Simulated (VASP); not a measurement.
# Au (Pm-3m) in VASP: a series of runs, part 2 of 2

VASP 6.6.1. Earlier steps stand in the parts before.

**4. Single point, PBE**

This run uses another cell than the first one, of 20.75 Å³/atom, 0.971 times its volume.

Contents of INCAR:

```
SYSTEM = Au
  ALGO = Normal
  EDIFF = 1E-6
  ENCUT = 500
  GGA = PE
  GGA_COMPAT = .False.
  ISIF = 2
  ISMEAR = -1
  LASPH = .True.
  LCHARG = .True.
  LELF = .True.
  LREAL = .False.
  LVHAR = .True.
  LWAVE = .False.
  NBANDS = 12
  NELM = 120
  PREC = Accurate
  SIGMA = 0.08
```

Contents of KPOINTS:

```
k-points
0
Gamma
  12 12 12
  0 0 0
```

Contents of POSCAR:

```
Au
1.0
    2.7478812043      0.0000000000      0.0000000000
    0.0000000000      2.7478812043      0.0000000000
    0.0000000000      0.0000000000      2.7478812043
Au
1
Direct
    0.0000000000      0.0000000000      0.0000000000
```

Potentials or basis: VASP PAW PBE potentials, release 64 (Au).

The run is started by

```console
cat potpaw_PBE.64/Au/POTCAR > POTCAR
mpirun -np 1 vasp_std > vasp.out
```

OUTCAR:

```text
SYSTEM = Au
   EDIFF = 1E-6
   ENCUT = 500
   GGA = PE
   ISIF = 2
   ISMEAR = -1
   LASPH = .True.
   LREAL = .False.
   NELM = 120
   PREC = Accurate

 ion  position               nearest neighbor table
   1  0.000  0.000  0.000-

  LATTYP: Found a simple cubic cell.
 ALAT       =     2.7478812043

  Lattice vectors:

 A1 = (   2.7478812043,   0.0000000000,   0.0000000000)
 A2 = (   0.0000000000,   2.7478812043,   0.0000000000)
 A3 = (   0.0000000000,   0.0000000000,   2.7478812043)

Analysis of symmetry for initial positions (statically):
=====================================================================
 Subroutine PRICEL returns:
 Original cell was already a primitive cell.

 Routine SETGRP: Setting up the symmetry group for a
 simple cubic supercell.

 Subroutine GETGRP returns: Found 48 space group operations
 (whereof 48 operations were pure point group operations)
 out of a pool of 48 trial point group operations.

The static configuration has the point symmetry O_h .

Analysis of symmetry for dynamics (positions and initial velocities):
=====================================================================
 Subroutine PRICEL returns:
 Original cell was already a primitive cell.

 Routine SETGRP: Setting up the symmetry group for a
 simple cubic supercell.

 Subroutine GETGRP returns: Found 48 space group operations
 (whereof 48 operations were pure point group operations)
 out of a pool of 48 trial point group operations.

The dynamic configuration has the point symmetry O_h .

 Subroutine INISYM returns: Found 48 space group operations
 (whereof 48 operations are pure point group operations),
 and found     1 'primitive' translations

----------------------------------------------------------------------------------------

                                     Primitive cell

  volume of cell :      20.7488

  direct lattice vectors                    reciprocal lattice vectors
     2.747881204  0.000000000  0.000000000     0.363916751  0.000000000  0.000000000
     0.000000000  2.747881204  0.000000000     0.000000000  0.363916751  0.000000000
     0.000000000  0.000000000  2.747881204     0.000000000  0.000000000  0.363916751

  length of vectors
     2.747881204  2.747881204  2.747881204     0.363916751  0.363916751  0.363916751

  position of ions in fractional coordinates (direct lattice)
     0.000000000  0.000000000  0.000000000

  ion indices of the primitive-cell ions
   primitive index   ion index
                 1           1

----------------------------------------------------------------------------------------

 KPOINTS: k-points

Automatic generation of k-mesh.
 Grid dimensions read from file:
 generate k-points for:   12   12   12

 Generating k-lattice:

  Cartesian coordinates                     Fractional coordinates (reciprocal lattice)
     0.030326396  0.000000000  0.000000000     0.083333333  0.000000000  0.000000000
     0.000000000  0.030326396  0.000000000     0.000000000  0.083333333  0.000000000
     0.000000000  0.000000000  0.030326396     0.000000000  0.000000000  0.083333333

  Length of vectors
     0.030326396  0.030326396  0.030326396

  Shift w.r.t. Gamma in fractional coordinates (k-lattice)
     0.000000000  0.000000000  0.000000000

 Subroutine IBZKPT returns following result:
 ===========================================

 Found     84 irreducible k-points:

 Following reciprocal coordinates:
            Coordinates               Weight
  0.000000  0.000000  0.000000      1.000000
  0.083333  0.000000  0.000000      6.000000
  0.166667  0.000000  0.000000      6.000000
  0.250000  0.000000  0.000000      6.000000
  0.333333  0.000000  0.000000      6.000000
  0.416667  0.000000  0.000000      6.000000
[... 16 lines left out ...]
  0.333333  0.333333  0.000000     12.000000
  0.416667  0.333333  0.000000     24.000000
 [... further k-points ...]
   k-points           NKPTS =     84   k-points in BZ     NKDIM =     84   number of bands    NBANDS=     12
   number of dos      NEDOS =    301   number of ions     NIONS =      1
   total plane-waves  NPLWV =   8000
   dimension x,y,z NGX =    20 NGY =   20 NGZ =   20
   dimension x,y,z NGXF=    40 NGYF=   40 NGZF=   40
   ions per type =               1
   NGX,Y,Z   is equivalent  to a cutoff of  12.10, 12.10, 12.10 a.u.
   NGXF,Y,Z  is equivalent  to a cutoff of  24.20, 24.20, 24.20 a.u.
 SYSTEM =  Au
   PREC   = accura    normal or accurate (medium, high low for compatibility)
   ISTART =      0    job   : 0-new  1-cont  2-samecut
   ICHARG =      2    charge: 1-file 2-atom 10-const
   ISPIN  =      1    spin polarized calculation?
   LNONCOLLINEAR =      F non collinear calculations
   LSORBIT =      F    spin-orbit coupling
   LASPH  =      T    aspherical Exc in radial PAW
   ENCUT  =  500.0 eV  36.75 Ry    6.06 a.u.   5.01  5.01  5.01*2*pi/ulx,y,z
   NELM   =    120;   NELMIN=  2; NELMDL= -5     # of ELM steps
   EDIFF  = 0.1E-05   stopping-criterion for ELM
   LREAL  =      F    real-space projection
   EDIFFG = 0.1E-04   stopping-criterion for IOM
   NSW    =      0    number of steps for IOM
   IBRION =     -1    ionic relax: 0-MD 1-quasi-New 2-CG
   NFREE  =      0    steps in history (QN), initial steepest desc. (CG)
   ISIF   =      2    stress and relaxation
   ISYM   =      2    0-nonsym 1-usesym 2-fastsym
   POTIM  = 0.5000    time-step for ionic-motion
   TEBEG  =    0.0;   TEEND  =   0.0 temperature during run
   PSTRESS=    0.0 pullay stress
   NELECT =      11.0000    total number of electrons
   NUPDOWN=      -1.0000    fix difference up-down
   EMIN   =  10.00;   EMAX   =-10.00  energy-range for DOS
   EFERMI =   0.00;   METHOD = LEGACY
   ISMEAR =    -1;   SIGMA  =   0.08  broadening in eV -4-tet -1-fermi 0-gaus
   EFERMI_NEDOS =   21; number of points for ismear=-14 and -15
   IALGO  =     38    algorithm
   IMIX   =      4    mixing-type and parameters
     AMIX     =   0.40;   BMIX     =  1.00
     AMIX_MAG =   1.60;   BMIX_MAG =  1.00
  volume/ion in A,a.u.               =      20.75       140.02
  Fermi-wavevector in a.u.,A,eV,Ry     =   1.324975  2.503840 23.885837  1.755559
  Thomas-Fermi vector in A             =   2.454470
   LORBIT       =      0    0 simple, 1 ext, 2 COOP (PROOUT), +10 PAW based schemes
   GGA     = PE    functional components
   LHFCALC =     F    Hartree Fock is set to
   AEXX    =    0.0000 exact exchange contribution
   IVDW    =     0    specifies the selected vdW correction
   LEPSILON=     F    determine dielectric tensor
   LRPA    =     F    only Hartree local field effects (RPA)
 non-spin polarized calculation
  energy-cutoff  :      500.00
  volume of cell :       20.75
 maximum number of plane-waves:       552
   NGX = 11   NGY = 11   NGZ = 11

 number of electron      10.9999996 magnetization

 Free energy of the ion-electron system (eV)
  ---------------------------------------------------
  ext. energy  EPLUGINS =         0.00000000
  ---------------------------------------------------
  free energy    TOTEN  =        -3.02412470 eV

  energy without entropy =       -3.01721594  energy(sigma->0) =       -3.02067032

 E-fermi :   6.2888     XC(G=0): -11.4286

 val. band max:        6.2773334670   @ k =   0.5000   0.0833   0.0000
 cond. band min:       6.3419942790   @ k =   0.4167   0.1667   0.1667
 fundamental gap:      0.0646608120
 Fermi energy:         6.2888103264

 k-point     1 :       0.0000    0.0000    0.0000
  band No.  band energies     occupation
      1      -1.4727      2.00000
      2       0.6723      2.00000
      3       0.6723      2.00000
      4       4.8350      2.00000
      5       4.8350      2.00000
      6       4.8350      2.00000
      7      20.1207      0.00000
      8      20.1207      0.00000
      9      20.1207      0.00000
     10      24.9290      0.00000
     11      27.3643      0.00000
     12      27.3643      0.00000
[... 331 lines left out ...]
 k-point    24 :       0.4167    0.3333    0.0000
  band No.  band energies     occupation
      1       1.1757      2.00000
      2       1.3209      2.00000
      3       3.6794      2.00000
      4       3.9485      2.00000
      5       4.1700      2.00000
      6       6.8526      0.00174
      7      11.2242      0.00000
      8      15.8268      0.00000
      9      20.0095      0.00000
     10      25.8608      0.00000
     11      28.2626      0.00000
     12      28.5047      0.00000

 [... further k-points ...]

------------------------ aborting loop because EDIFF is reached ----------------------------------------

  FORCE on cell =-STRESS in cart. coord.  units (eV):
  Direction    XX          YY          ZZ          XY          YZ          ZX
  --------------------------------------------------------------------------------------
  -------------------------------------------------------------------------------------
  Total       -0.0215351     -0.0215351     -0.0215351      0.0000000      0.0000000     -0.0000000
  in kB       -1.6628869     -1.6628869     -1.6628869      0.0000000      0.0000000     -0.0000000
  external PRESSURE =      -1.6628869 kB  Pullay stress =       0.0000000 kB

 VOLUME and BASIS-vectors are now :
 -----------------------------------------------------------------------------
  energy-cutoff  :      500.00
  volume of cell :       20.75
      direct lattice vectors                 reciprocal lattice vectors
     2.747881204  0.000000000  0.000000000     0.363916751  0.000000000  0.000000000
     0.000000000  2.747881204  0.000000000     0.000000000  0.363916751  0.000000000
     0.000000000  0.000000000  2.747881204     0.000000000  0.000000000  0.363916751

 POSITION                                       TOTAL-FORCE (eV/Angst)
 -----------------------------------------------------------------------------------
      0.00000      0.00000      0.00000         0.000000      0.000000      0.000000
 -----------------------------------------------------------------------------------
    total drift:                                0.000000      0.000000      0.000000

  FREE ENERGIE OF THE ION-ELECTRON SYSTEM (eV)
  ---------------------------------------------------
  free  energy   TOTEN  =        -3.0241247040 eV

  energy  without entropy=       -3.0172159372  energy(sigma->0) =       -3.02067032
```

Run time: 7.2 s. Hardware: 1 thread of Intel Xeon Platinum 8488C (Sapphire Rapids), shared host; peak memory 0.13 GiB.

What came out:

```yaml
Free_energy: -3.0241 eV
Pressure: -0.2 GPa
```

Caveat: spin-orbit coupling is left out, which moves the levels of the heavy elements.

**5. Single point, PBE**

Contents of INCAR:

```
SYSTEM = Au
ALGO = Normal ; EDIFF = 1E-6
ENCUT = 500 ; GGA = PE
GGA_COMPAT = .False. ; ISIF = 2
ISMEAR = -1 ; LASPH = .True.
LCHARG = .False. ; LREAL = .False.
LWAVE = .False. ; NBANDS = 12
NELM = 120 ; PREC = Accurate
SIGMA = 0.08
```

KPOINTS is that of step 4.

Contents of POSCAR:

```
Au
1.0
    2.7750897184      0.0000000000      0.0000000000
    0.0000000000      2.7750897184      0.0000000000
    0.0000000000      0.0000000000      2.7750897184
Au
1
Direct
    0.0000000000      0.0000000000      0.0000000000
```

The run is started by

```console
cat potpaw_PBE.64/Au/POTCAR > POTCAR
mpirun -np 1 vasp_std > vasp.out
```

Run time: 7.2 s. Hardware: 1 thread of Intel Xeon Platinum 8488C (Sapphire Rapids), shared host; peak memory 0.13 GiB.

It converged, with:

```yaml
Free_energy: -3.0182 eV
Pressure: -3.0 GPa
```

Levels at points of the mesh, in eV from the Fermi level:
```
           k point  band 1  band 2  band 3  band 4  band 5  band 6  band 7  band 8  band 9  band 10
(0.00, 0.00, 0.00)   -7.53   -5.43   -5.43   -1.47   -1.47   -1.47   13.65   13.65   13.65    18.32
(0.50, 0.00, 0.00)   -5.52   -5.06   -2.81   -2.81   -1.34   -0.32    1.89   16.26   18.24    18.62
(0.50, 0.50, 0.00)   -5.35   -4.74   -2.58   -2.58   -0.39    3.83    3.83    6.08   11.26    20.31
(0.50, 0.50, 0.50)   -4.73   -4.73   -4.73   -0.30   -0.30    8.25    8.25    8.25   10.20    11.61
```

Caveat: spin-orbit coupling is left out, which moves the levels of the heavy elements.

**6. Summary**

```csv
cell,cutoff (eV),gap on the mesh (eV),pressure (GPa)
"a = 2.775 Å, 1 atom",520,none,-3.0
"a = 2.802 Å, 1 atom",520,none,-5.3
"a = 2.748 Å, 1 atom",500,none,-0.2
"a = 2.775 Å, 1 atom",500,none,-3.0
```

Alike in all rows: task single point; level PBE; potentials or basis VASP PAW PBE potentials, release 64 (Au); no spin polarisation; k mesh 12 × 12 × 12; smearing fermi-dirac 0.08 eV.

Caveats: spin-orbit coupling is left out, which moves the levels of the heavy elements.

Total energies depend on the potentials used, so only differences within one code and one set of settings carry meaning.
